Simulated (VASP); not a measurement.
Here is a VASP 6.6.1 calculation.

Contents of INCAR:

```
  ALGO = Normal
  EDIFF = 1E-7
  ENCUT = 520
  GGA = PE
  ISIF = 2
  ISMEAR = 0
  LASPH = T
  LCHARG = F
  LREAL = F
  LWAVE = F
  NBANDS = 28
  NELM = 80
  PREC = Accurate
  SIGMA = 0.1
```

Contents of KPOINTS:

```
k-points
0
Gamma
  12 12 6
```

File POSCAR:

```
ZrVB4
1.0
    3.0846701990      0.0000000000      0.0000000000
   -1.5423350995      2.6714027546      0.0000000000
    0.0000000000      0.0000000000      6.5784955278
Zr V B
1 1 4
Direct
    0.0000000000      0.0000000000      0.5000000000
    0.0000000000      0.0000000000      0.0000000000
    0.3333333333      0.6666666667      0.7724196008
    0.3333333333      0.6666666667      0.2275803992
    0.6666666667      0.3333333333      0.7724196008
    0.6666666667      0.3333333333      0.2275803992
```

Potentials or basis: VASP PAW PBE potentials, release 64 (Zr_sv, V_sv, B).

Command:

```sh
$ cat potpaw_PBE.64/Zr_sv/POTCAR potpaw_PBE.64/V_sv/POTCAR potpaw_PBE.64/B/POTCAR > POTCAR
$ mpirun -np 1 vasp_std > vasp.out
```

Question: What does it give for the band gap on the k mesh?

Answer: Zero (an odd number of electrons rules out a gap without spin polarisation).

Question: What does it give for the pressure?

Answer: 0.2 GPa.

Forces on the atoms (eV/Å):
```
Zr   0.000  0.000  0.000
V    0.000  0.000  0.000
B    0.000  0.000 -0.002
B    0.000  0.000  0.002
B    0.000  0.000 -0.002
B    0.000  0.000  0.002
```

Caveat: an odd number of electrons without spin polarisation forces a metal; a magnetic or distorted state may lie lower.

Timing: the PBE single point behind this (6 atoms in its input) took 68 s (wall time) on one MPI rank of AMD EPYC 9R45 (Zen 5). The host was shared, so the time is rough.
